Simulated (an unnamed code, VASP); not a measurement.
## Two plane-wave programs on LiAl4O

```
Li Al O
1.0
     2.80898    0.00817    0.11626
     0.01445    5.11237   -0.02249
     0.54696   -0.06215   13.91954
Li Al O
2 8 2
Direct
  0.14209 0.05673 0.53171
  0.64222 0.55623 0.53170
  0.57057 0.23436 0.69612
  0.07079 0.73438 0.69605
  0.50085 0.57335 0.86601
  0.00083 0.07332 0.86611
  0.78070 0.86752 0.19729
  0.28062 0.36758 0.19730
  0.70545 0.22916 0.36982
  0.20554 0.72923 0.36989
  0.30021 0.03906 0.14461
  0.80013 0.53907 0.14460
```

Change from the starting cell: cell x2, atoms moved at random (sigma 0.15 Å) and cell strained at random (1.5 %), then relaxed without symmetry.

Alike in both runs: functional PBE; k mesh 8 × 4 × 2; occupations gaussian, width 0.2 eV; no spin polarisation.

The unnamed code relaxed the structure, and its values are those at the end. VASP's run is a single point on that final structure, the one shown.

```csv
,VASP,unnamed code
version,VASP 6.6.1,unnamed code
potentials or method,"VASP PAW PBE potentials, release 64 (Li_sv, Al, O)","scalar-relativistic, plane waves, PAW"
plane-wave cutoff (eV),750,420
valence electrons in the cell,42,42
```

|  | VASP | unnamed code | unnamed code less VASP |
| --- | --- | --- | --- |
| gap on the k mesh at the Fermi level (eV) | none | none | - |
| pressure (GPa) | -0.1 | 0.0 | +0.07 |
| rms of the force components (eV/Å) | 0.012 | 0.007 | -0.0051 |

A gap of «none» marks a metal or a gap that the smearing closes.

How long it took:

- unnamed code: 266 s of wall time on 1 thread of an Intel Xeon Platinum 8488C (Sapphire Rapids), started by `dft run input.yaml --threads 1 --pin off --max-ram 2560MiB --backend cpu --events-out ev --progress --plain --runs-dir out`.

Each time is that of a single run on a host shared with other jobs, which can slow it. The unnamed code's time covers its whole relaxation, of 18 steps. The unnamed code was a development build. These times show the scale of the cost.
